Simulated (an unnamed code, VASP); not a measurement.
## In3SbAs2: VASP beside the unnamed code

```
In Sb As
1.0
     5.53287    0.00000    0.00000
     0.00000    5.53599    0.00000
     0.00000    0.00000   10.29192
In Sb As
6 2 4
Direct
  0.00000 0.00000 0.68154
  0.00000 0.00000 0.00054
  0.00000 0.00000 0.31911
  0.50000 0.50000 0.68089
  0.50000 0.50000 0.99946
  0.50000 0.50000 0.31846
  0.50000 0.00000 0.55854
  0.00000 0.50000 0.44146
  0.50000 0.00000 0.96228
  0.50000 0.00000 0.21021
  0.00000 0.50000 0.78979
  0.00000 0.50000 0.03772
```

Alike in both runs: functional PBE; k mesh 8 × 8 × 4; occupations gaussian, width 0.1 eV; no spin polarisation.

The unnamed code relaxed the structure, and its values are those at the end. VASP's run is a single point on that final structure, the one shown.

|  | VASP | unnamed code |
| --- | --- | --- |
| version | VASP 6.6.1 | unnamed code |
| potentials or method | VASP PAW PBE potentials, release 64 (In_d, Sb, As) | scalar-relativistic, plane waves, PAW |
| plane-wave cutoff (eV) | 520 | 420 |
| valence electrons in the cell | 108 | 168 |

The unnamed code gave:

| Item | Value |
| --- | --- |
| gap on the k mesh at the Fermi level (eV) | none |
| pressure (GPa) | 0.0 |
| rms of the force components (eV/Å) | 0.001 |

Q: Which values does VASP return?

A: gap on the k mesh at the Fermi level (eV): none; pressure (GPa): 0.0; rms of the force components (eV/Å): 0.009.

A gap of «none» marks a metal or a gap that the smearing closes. With one functional, cell and mesh, what is left measures potentials, basis and numerics. VASP's potentials hold 108 valence electrons a cell and the unnamed code's 168, so a difference there can come from the potentials and not from the codes.

Neither program's run includes spin-orbit coupling.

Time and hardware:

|  | VASP | unnamed code |
| --- | --- | --- |
| wall time | not given | 6.8 min |
| run on | 4 cores (one MPI rank each) | 1 thread |
| processor | virtual AMD Turin | Intel Xeon 6975P-C (Granite Rapids) |
| launch command | `mpirun -np 4 vasp_std > vasp.out` | `dft run input.yaml --threads 1 --pin off --max-ram 2560MiB --backend cpu --events-out ev --progress --plain --runs-dir out` |

Each run was timed once on a shared host, so it is rough. The unnamed code's time covers its whole relaxation, of 5 steps. The unnamed code was a development build. These times show the scale of the cost.
